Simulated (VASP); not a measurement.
# Li (Im-3m) in VASP: a series of runs

Li is run at these levels: PBE; tasks: single point, relaxation of volume and atoms at fixed shape.

Everything below comes from runs of VASP 6.6.1. Logs are shortened: lines on timing, memory, paths and dates and some standing lists are left out, and cuts for length are marked.

**1. The cell of the first run**

Symmetry: Im-3m, No. 229, cubic system. The conventional cell has a = 3.431 Å, b = 3.431 Å, c = 3.431 Å, α = 90.00°, β = 90.00°, γ = 90.00°. Within 3.9 Å of Li (site symmetry m-3m) lie 14 Li at 2.97 to 3.43 Å.

**2. Single point, PBE**

INCAR reads:

```
SYSTEM = Li
  PREC = Accurate
  ENCUT = 520
  EDIFF = 1E-7
  ISMEAR = 1
  SIGMA = 0.1
  LREAL = .False.
  LASPH = .True.
  NELM = 80
  ALGO = Normal
  ISIF = 2
  LWAVE = .False.
  LCHARG = .False.
  GGA = PE
  NBANDS = 8
```

KPOINTS reads:

```
Automatic mesh
0
Gamma
  9 9 9
  0 0 0
```

POSCAR reads:

```
Li
1.0
   -1.7154658534      1.7154658534      1.7154658534
    1.7154658534     -1.7154658534      1.7154658534
    1.7154658534      1.7154658534     -1.7154658534
Li
1
Direct
    0.0000000000      0.0000000000      0.0000000000
```

Potentials or basis: VASP PAW PBE potentials, release 64 (Li_sv).

Started as:

```
cat potpaw_PBE.64/Li_sv/POTCAR > POTCAR
mpirun -np 1 vasp_std > vasp.out
```

OUTCAR:

```text
SYSTEM = Li
   PREC = Accurate
   ENCUT = 520
   EDIFF = 1E-7
   ISMEAR = 1
   LREAL = .False.
   LASPH = .True.
   NELM = 80
   ISIF = 2
   GGA = PE

 ion  position               nearest neighbor table
   1  0.000  0.000  0.000-

  LATTYP: Found a body centered cubic cell.
 ALAT       =     3.4309317068

  Lattice vectors:

 A1 = (  -1.7154658534,   1.7154658534,   1.7154658534)
 A2 = (   1.7154658534,  -1.7154658534,   1.7154658534)
 A3 = (   1.7154658534,   1.7154658534,  -1.7154658534)

Analysis of symmetry for initial positions (statically):
=====================================================================
 Subroutine PRICEL returns:
 Original cell was already a primitive cell.

 Routine SETGRP: Setting up the symmetry group for a
 body centered cubic supercell.

 Subroutine GETGRP returns: Found 48 space group operations
 (whereof 48 operations were pure point group operations)
 out of a pool of 48 trial point group operations.

The static configuration has the point symmetry O_h .

Analysis of symmetry for dynamics (positions and initial velocities):
=====================================================================
 Subroutine PRICEL returns:
 Original cell was already a primitive cell.

 Routine SETGRP: Setting up the symmetry group for a
 body centered cubic supercell.

 Subroutine GETGRP returns: Found 48 space group operations
 (whereof 48 operations were pure point group operations)
 out of a pool of 48 trial point group operations.

The dynamic configuration has the point symmetry O_h .

 Subroutine INISYM returns: Found 48 space group operations
 (whereof 48 operations are pure point group operations),
 and found     1 'primitive' translations

----------------------------------------------------------------------------------------

                                     Primitive cell

  volume of cell :      20.1933

  direct lattice vectors                    reciprocal lattice vectors
    -1.715465853  1.715465853  1.715465853     0.000000000  0.291466017  0.291466017
     1.715465853 -1.715465853  1.715465853     0.291466017  0.000000000  0.291466017
     1.715465853  1.715465853 -1.715465853     0.291466017  0.291466017  0.000000000

  length of vectors
     2.971274017  2.971274017  2.971274017     0.412195195  0.412195195  0.412195195

  position of ions in fractional coordinates (direct lattice)
     0.000000000  0.000000000  0.000000000

  ion indices of the primitive-cell ions
   primitive index   ion index
                 1           1

----------------------------------------------------------------------------------------

 KPOINTS: Automatic mesh

Automatic generation of k-mesh.
 Grid dimensions read from file:
 generate k-points for:    9    9    9

 Generating k-lattice:

  Cartesian coordinates                     Fractional coordinates (reciprocal lattice)
     0.000000000  0.032385113  0.032385113     0.111111111  0.000000000  0.000000000
     0.032385113  0.000000000  0.032385113     0.000000000  0.111111111  0.000000000
     0.032385113  0.032385113  0.000000000     0.000000000  0.000000000  0.111111111

  Length of vectors
     0.045799466  0.045799466  0.045799466

  Shift w.r.t. Gamma in fractional coordinates (k-lattice)
     0.000000000  0.000000000  0.000000000

 Subroutine IBZKPT returns following result:
 ===========================================

 Found     35 irreducible k-points:

 Following reciprocal coordinates:
            Coordinates               Weight
  0.000000  0.000000  0.000000      1.000000
  0.111111  0.000000  0.000000     12.000000
  0.222222  0.000000  0.000000     12.000000
  0.333333  0.000000  0.000000     12.000000
  0.444444  0.000000  0.000000     12.000000
  0.111111  0.111111  0.000000     24.000000
[... 16 lines left out ...]
 -0.333333  0.444444  0.111111     48.000000
 -0.444444 -0.444444  0.111111     24.000000
 [... further k-points ...]
   k-points           NKPTS =     35   k-points in BZ     NKDIM =     35   number of bands    NBANDS=      8
   number of dos      NEDOS =    301   number of ions     NIONS =      1
   total plane-waves  NPLWV =  13824
   dimension x,y,z NGX =    24 NGY =   24 NGZ =   24
   dimension x,y,z NGXF=    48 NGYF=   48 NGZF=   48
   ions per type =               1
   NGX,Y,Z   is equivalent  to a cutoff of  13.43, 13.43, 13.43 a.u.
   NGXF,Y,Z  is equivalent  to a cutoff of  26.86, 26.86, 26.86 a.u.
 SYSTEM =  Li
   PREC   = accura    normal or accurate (medium, high low for compatibility)
   ISTART =      0    job   : 0-new  1-cont  2-samecut
   ICHARG =      2    charge: 1-file 2-atom 10-const
   ISPIN  =      1    spin polarized calculation?
   LNONCOLLINEAR =      F non collinear calculations
   LSORBIT =      F    spin-orbit coupling
   LASPH  =      T    aspherical Exc in radial PAW
   ENCUT  =  520.0 eV  38.22 Ry    6.18 a.u.   5.52  5.52  5.52*2*pi/ulx,y,z
   NELM   =     80;   NELMIN=  2; NELMDL= -5     # of ELM steps
   EDIFF  = 0.1E-06   stopping-criterion for ELM
   LREAL  =      F    real-space projection
   EDIFFG = 0.1E-05   stopping-criterion for IOM
   NSW    =      0    number of steps for IOM
   IBRION =     -1    ionic relax: 0-MD 1-quasi-New 2-CG
   NFREE  =      0    steps in history (QN), initial steepest desc. (CG)
   ISIF   =      2    stress and relaxation
   ISYM   =      2    0-nonsym 1-usesym 2-fastsym
   POTIM  = 0.5000    time-step for ionic-motion
   TEBEG  =    0.0;   TEEND  =   0.0 temperature during run
   PSTRESS=    0.0 pullay stress
   NELECT =       3.0000    total number of electrons
   NUPDOWN=      -1.0000    fix difference up-down
   EMIN   =  10.00;   EMAX   =-10.00  energy-range for DOS
   EFERMI =   0.00;   METHOD = LEGACY
   ISMEAR =     1;   SIGMA  =   0.10  broadening in eV -4-tet -1-fermi 0-gaus
   EFERMI_NEDOS =   21; number of points for ismear=-14 and -15
   IALGO  =     38    algorithm
   IMIX   =      4    mixing-type and parameters
     AMIX     =   0.40;   BMIX     =  1.00
     AMIX_MAG =   1.60;   BMIX_MAG =  1.00
  volume/ion in A,a.u.               =      20.19       136.27
  Fermi-wavevector in a.u.,A,eV,Ry     =   0.867055  1.638496 10.228641  0.751784
  Thomas-Fermi vector in A             =   1.985533
   LORBIT       =      0    0 simple, 1 ext, 2 COOP (PROOUT), +10 PAW based schemes
   GGA     = PE    functional components
   LHFCALC =     F    Hartree Fock is set to
   AEXX    =    0.0000 exact exchange contribution
   IVDW    =     0    specifies the selected vdW correction
   LEPSILON=     F    determine dielectric tensor
   LRPA    =     F    only Hartree local field effects (RPA)
 non-spin polarized calculation
 Methfessel and Paxton  Order N= 1 SIGMA  =   0.10
  energy-cutoff  :      520.00
  volume of cell :       20.19
 maximum number of plane-waves:       559
 NGX is ok and might be reduce to    24

 number of electron       3.0000001 magnetization

 Free energy of the ion-electron system (eV)
  ---------------------------------------------------
  ext. energy  EPLUGINS =         0.00000000
  ---------------------------------------------------
  free energy    TOTEN  =        -1.90681510 eV

  energy without entropy =       -1.90514645  energy(sigma->0) =       -1.90625888

 E-fermi :   0.5985     XC(G=0):  -7.0534

 val. band max:        0.5766427849   @ k =  -0.3333   0.4444   0.1111
 cond. band min:       0.8291293539   @ k =  -0.4444   0.4444   0.1111
 fundamental gap:      0.2524865690
 Fermi energy:         0.5985015052

 k-point     1 :       0.0000    0.0000    0.0000
  band No.  band energies     occupation
      1     -45.8862      2.00000
      2      -2.9296      2.00000
      3      15.2805      0.00000
      4      15.2805      0.00000
      5      15.2806      0.00000
      6      20.0595      0.00000
      7      20.0595      0.00000
      8      20.0595      0.00000

 k-point     2 :       0.1111    0.0000    0.0000
  band No.  band energies     occupation
      1     -45.8839      2.00000
      2      -2.6955      2.00000
      3      13.6971      0.00000
      4      14.2880      0.00000
      5      14.8800      0.00000
      6      18.0256      0.00000
      7      18.1131      0.00000
      8      19.9446      0.00000

 k-point     3 :       0.2222    0.0000    0.0000
  band No.  band energies     occupation
      1     -45.8780      2.00000
      2      -1.9934      2.00000
      3      10.2329      0.00000
      4      12.7918      0.00000
      5      13.9437      0.00000
      6      16.2560      0.00000
      7      17.4011      0.00000
      8      20.1368      0.00000

 k-point     4 :       0.3333    0.0000    0.0000
  band No.  band energies     occupation
      1     -45.8714      2.00000
      2      -0.8423      2.00000
      3       6.9035      0.00000
      4      11.6750      0.00000
      5      13.0601      0.00000
      6      15.0050      0.00000
      7      17.5044      0.00000
      8      21.3051      0.00000

 k-point     5 :       0.4444    0.0000    0.0000
  band No.  band energies     occupation
      1     -45.8670      2.00000
      2       0.5408      1.81914
      3       4.3885      0.00000
      4      11.0986      0.00000
      5      12.5661      0.00000
      6      14.3779      0.00000
      7      17.7614      0.00000
      8      22.8922      0.00000
[... 177 lines left out ...]
 k-point    22 :      -0.4444    0.4444    0.1111
  band No.  band energies     occupation
      1     -45.8654      2.00000
      2       0.8291     -0.00527
      3       4.5115      0.00000
      4       9.7895      0.00000
      5      12.5306      0.00000
      6      16.3025      0.00000
      7      16.7660      0.00000
      8      21.0674      0.00000

 k-point    23 :      -0.3333    0.4444    0.1111
  band No.  band energies     occupation
      1     -45.8652      2.00000
      2       0.5766      1.36035
      3       5.7321      0.00000
      4       8.4433      0.00000
      5      13.0081      0.00000
      6      15.1546      0.00000
      7      18.2541      0.00000
      8      20.5990      0.00000

 k-point    24 :      -0.4444   -0.4444    0.1111
  band No.  band energies     occupation
      1     -45.8632      2.00000
      2       1.7285     -0.00000
      3       4.0743      0.00000
      4       8.1435      0.00000
      5      12.7729      0.00000
      6      15.8488      0.00000
      7      18.6973      0.00000
      8      18.7277      0.00000

 [... further k-points ...]
[... 5 lines left out ...]
  --------------------------------------------------------------------------------------
  -------------------------------------------------------------------------------------
  Total       -0.0038879     -0.0038879     -0.0038879      0.0000000     -0.0000000     -0.0000000
  in kB       -0.3084773     -0.3084773     -0.3084773      0.0000000     -0.0000000     -0.0000000
  external PRESSURE =      -0.3084773 kB  Pullay stress =       0.0000000 kB

 VOLUME and BASIS-vectors are now :
 -----------------------------------------------------------------------------
  energy-cutoff  :      520.00
  volume of cell :       20.19
      direct lattice vectors                 reciprocal lattice vectors
    -1.715465853  1.715465853  1.715465853     0.000000000  0.291466017  0.291466017
     1.715465853 -1.715465853  1.715465853     0.291466017  0.000000000  0.291466017
     1.715465853  1.715465853 -1.715465853     0.291466017  0.291466017  0.000000000

 POSITION                                       TOTAL-FORCE (eV/Angst)
 -----------------------------------------------------------------------------------
      0.00000      0.00000      0.00000        -0.000000     -0.000000     -0.000000
 -----------------------------------------------------------------------------------
    total drift:                               -0.000000      0.000000     -0.000000

  FREE ENERGIE OF THE ION-ELECTRON SYSTEM (eV)
  ---------------------------------------------------
  free  energy   TOTEN  =        -1.9068150987 eV

  energy  without entropy=       -1.9051464540  energy(sigma->0) =       -1.90625888
```

Run time: 3.3 s. Hardware: 1 thread of Intel Xeon (Emerald Rapids), shared host; peak memory 0.12 GiB.

What came out:

- Free energy: -1.9068 eV
- Band gap on the k mesh: zero (an odd number of electrons rules out a gap without spin polarisation)

Levels at points of the mesh, in eV from the Fermi level:
| k point | band 1 | band 2 | band 3 | band 4 | band 5 | band 6 | band 7 |
| --- | --- | --- | --- | --- | --- | --- | --- |
| (0.00, 0.00, 0.00) | -46.48 | -3.53 | 14.68 | 14.68 | 14.68 | 19.46 | 19.46 |

Caveat: the cutoff is under 1.25 times the usual one of these potentials, so pressure, stress and relaxed cells hold a basis-set (Pulay) error.

[end of part 1 of 2]

The gap in the log of VASP goes by the Fermi energy; the results here count the filled bands.